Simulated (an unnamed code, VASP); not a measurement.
# Two plane-wave programs on Ta2N

Contents of INCAR:

```
ALGO     = Normal         # electronic algorithm
EDIFF    = 1E-7           # SCF threshold, eV
ENCUT    = 520            # plane-wave cutoff, eV
GGA      = CA             # functional
ISIF     = 2              # what is computed and relaxed
ISMEAR   = 0              # smearing method
LASPH    = True           # aspherical terms in the spheres
LCHARG   = False          # write CHGCAR
LREAL    = False          # projectors in reciprocal space
LWAVE    = False          # write WAVECAR
NBANDS   = 20             # bands
NELM     = 60             # most SCF steps
PREC     = Accurate       # precision mode
SIGMA    = 0.15           # smearing width, eV
```

The input KPOINTS:

```
k-points
0
Gamma
  18 18 10
```

POSCAR

```
Ta2N
1.0
    3.0314539719      0.0000000000      0.0000000000
   -1.5157269860      2.6253161501      0.0000000000
    0.0000000000      0.0000000000      4.4929179317
Ta N
2 1
Direct
    0.6666666667      0.3333333333      0.7466885012
    0.3333333333      0.6666666667      0.2533114988
    0.0000000000      0.0000000000      0.0000000000
```

Input for the unnamed code:

```yaml
crystal:
  lattice:
    - [3.0314539719, 0.0, 0.0]
    - [-1.515726986, 2.6253161501, 0.0]
    - [0.0, 0.0, 4.4929179317]
  atoms:
    - { symbol: Ta, position: [0.6666666667, 0.3333333333, 0.7466885012] }
    - { symbol: Ta, position: [0.3333333333, 0.6666666667, 0.2533114988] }
    - { symbol: "N", position: [0.0, 0.0, 0.0] }
basis:
  ecutwfc: 520.0
kpoints:
  mp_grid: { grid: [18, 18, 10] }
hamiltonian:
  xc: lda
  pseudopotentials: { kind: paw, paw: { folder: soft_1 } }
scf:
  occupations: { method: gaussian, width: 0.15 }
output:
  forces: true
  stress: true
  eigenvalues: true
```

Alike in both runs: task single point; functional LDA; k mesh 18 × 18 × 10; occupations gaussian, width 0.15 eV; no spin polarisation.

```csv
,VASP,unnamed code
version,VASP 6.6.1,unnamed code
potentials or method,"VASP PAW LDA potentials, release 64 (Ta_pv, N)","scalar-relativistic, plane waves, PAW"
plane-wave cutoff (eV),520,520
valence electrons in the cell,27,31
```

VASP gave:

| Item | Value |
| --- | --- |
| gap on the k mesh at the Fermi level (eV) | none |
| rms of the force components (eV/Å) | 0.126 |

**Question.** Which values does the unnamed code return?

**Answer.** gap on the k mesh at the Fermi level (eV): none; rms of the force components (eV/Å): 0.093.

The unnamed code warns that its potentials were made for another functional, while VASP's fit it. LDA's correlation is that of Perdew and Zunger in VASP and of Perdew and Wang (1992) in the unnamed code. Atom by atom the forces differ by 0.033 eV/Å (rms over components). A gap of «none» marks a metal or a gap that the smearing closes. VASP's potentials hold 27 valence electrons a cell and the unnamed code's 31, so a difference there can come from the potentials and not from the codes.

Neither program's run includes spin-orbit coupling.

How long it took:

- unnamed code: 13 s of wall time on 2 threads of an Arm Neoverse N1, started by `dft run input.yaml --threads 2 --pin off --max-ram 4096MiB --backend cpu --events-out ev --progress --plain --runs-dir out`.

Each time is that of a single run on a host shared with other jobs, which can slow it. A run may also have computed things that aren't shown. The unnamed code was a development build. These times show the scale of the cost.
